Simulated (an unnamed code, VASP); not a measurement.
## Two plane-wave programs on CuRu2

```
Cu Ru
1.0
     3.31544    0.00000    0.00000
    -1.65772    2.87126    0.00000
     0.00000    0.00000    3.70488
Cu Ru
1 2
Direct
  0.00000 0.00000 0.00000
  0.33333 0.66667 0.50000
  0.66667 0.33333 0.50000
```

Change from the starting cell: species swapped into the ScB2 type (P6/mmm, No. 191).

Alike in both runs: task relaxation of cell and atoms; functional PBE; k mesh 6 × 6 × 6; occupations gaussian, width 0.1 eV; no spin polarisation.

|  | VASP | unnamed code |
| --- | --- | --- |
| version | VASP 6.6.1 | unnamed code |
| potentials or method | VASP PAW PBE potentials, release 64 (Cu, Ru_pv), cutoff 600 eV | scalar-relativistic, plane waves, PAW |
| valence electrons in the cell | 39 | 51 |

The unnamed code gave:

| Item | Value |
| --- | --- |
| gap on the k mesh at the Fermi level, each at its own relaxed structure (eV) | none |
| relaxed volume (Å³/atom) | 13.77 |
| relaxed length of the cell vector where the two differ most in proportion (Å) | 4.289 |

Estimate VASP's values.

gap on the k mesh at the Fermi level, each at its own relaxed structure (eV): none; relaxed volume (Å³/atom): 13.74; relaxed length of the cell vector where the two differ most in proportion (Å): 4.282.

A gap of «none» marks a metal or a gap that the smearing closes. VASP's potentials hold 39 valence electrons a cell and the unnamed code's 51, so a difference there can come from the potentials and not from the codes.

The k mesh is coarse, so the values compare programs but aren't converged. Noted on VASP's run: the volume moved by over 15 %.

Run times:

|  | VASP | unnamed code |
| --- | --- | --- |
| wall time | not given | 29 s |
| run on | 1 core | 1 thread |
| processor | Intel Xeon Platinum 8488C (Sapphire Rapids) | Arm Neoverse V2 |
| launch command | `mpirun -np 1 vasp_std > vasp.out` | `dft run input.yaml --threads 1 --pin off --max-ram 2560MiB --backend cpu --events-out ev --progress --plain --runs-dir out` |

Each run was timed once on a shared host, so it is rough. The unnamed code's time covers its whole relaxation, of 17 steps. The unnamed code was a development build.
